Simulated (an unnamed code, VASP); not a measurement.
# Two plane-wave programs on In27P26S

```
In S P
1.0
     0.00000    8.79150    8.79150
     8.79150    0.00000    8.79150
     8.79150    8.79150    0.00000
In S P
27 1 26
Direct
  0.99922 0.99875 0.99803
  0.99785 0.99907 0.33313
  0.00000 0.00000 0.66667
  0.00177 0.33026 0.99614
  0.00000 0.33333 0.33333
  0.00000 0.33333 0.66667
  0.00000 0.66667 0.00000
  0.00000 0.66667 0.33333
  0.00000 0.66667 0.66667
  0.33725 0.99831 0.99927
  0.33333 0.00000 0.33333
  0.33333 0.00000 0.66667
  0.33333 0.33333 0.00000
  0.33333 0.33333 0.33333
  0.33333 0.33333 0.66667
  0.33333 0.66667 0.00000
  0.33333 0.66667 0.33333
  0.33333 0.66667 0.66667
  0.66667 0.00000 0.00000
  0.66667 0.00000 0.33333
  0.66667 0.00000 0.66667
  0.66667 0.33333 0.00000
  0.66667 0.33333 0.33333
  0.66667 0.33333 0.66667
  0.66667 0.66667 0.00000
  0.66667 0.66667 0.33333
  0.66667 0.66667 0.66667
  0.08625 0.08669 0.08513
  0.08333 0.08333 0.41667
  0.08333 0.08333 0.75000
  0.08333 0.41667 0.08333
  0.08333 0.41667 0.41667
  0.08333 0.41667 0.75000
  0.08333 0.75000 0.08333
  0.08333 0.75000 0.41667
  0.08333 0.75000 0.75000
  0.41667 0.08333 0.08333
  0.41667 0.08333 0.41667
  0.41667 0.08333 0.75000
  0.41667 0.41667 0.08333
  0.41667 0.41667 0.41667
  0.41667 0.41667 0.75000
  0.41667 0.75000 0.08333
  0.41667 0.75000 0.41667
  0.41667 0.75000 0.75000
  0.75000 0.08333 0.08333
  0.75000 0.08333 0.41667
  0.75000 0.08333 0.75000
  0.75000 0.41667 0.08333
  0.75000 0.41667 0.41667
  0.75000 0.41667 0.75000
  0.75000 0.75000 0.08333
  0.75000 0.75000 0.41667
  0.75000 0.75000 0.75000
```

Alike in both runs: task relaxation of the atoms; functional PBE; k mesh 1 × 1 × 1; occupations gaussian, width 0.05 eV; collinear spin.

|  | VASP | unnamed code |
| --- | --- | --- |
| version | VASP 6.6.1 | unnamed code |
| potentials or method | VASP PAW PBE potentials, release 64 (In_d, S, P) | scalar-relativistic, plane waves, PAW |
| plane-wave cutoff (eV) | 450 | 420 |
| valence electrons in the cell | 487 | 487 |

```csv
,VASP,unnamed code,unnamed code less VASP
net moment per atom (μB),0.00,0.00,0.000
```

The unnamed code's warnings: seeded moment not kept.

Run times:

|  | VASP | unnamed code |
| --- | --- | --- |
| wall time | not given | 16 s |
| run on | 8 cores (one MPI rank each) | 8 threads |
| processor | Intel Xeon Platinum 8175M (Skylake/Cascade Lake) | Intel Xeon 6975P-C (Granite Rapids) |
| launch command | `mpirun -np 8 vasp_gam > vasp.out` | `dft run input.yaml --threads 8 --pin off --max-ram 16384MiB --backend cpu --events-out ev --progress --plain --runs-dir out` |

Each run was timed once on a shared host, so it is rough. The unnamed code's time covers its whole relaxation, of 3 steps. The unnamed code was a development build.
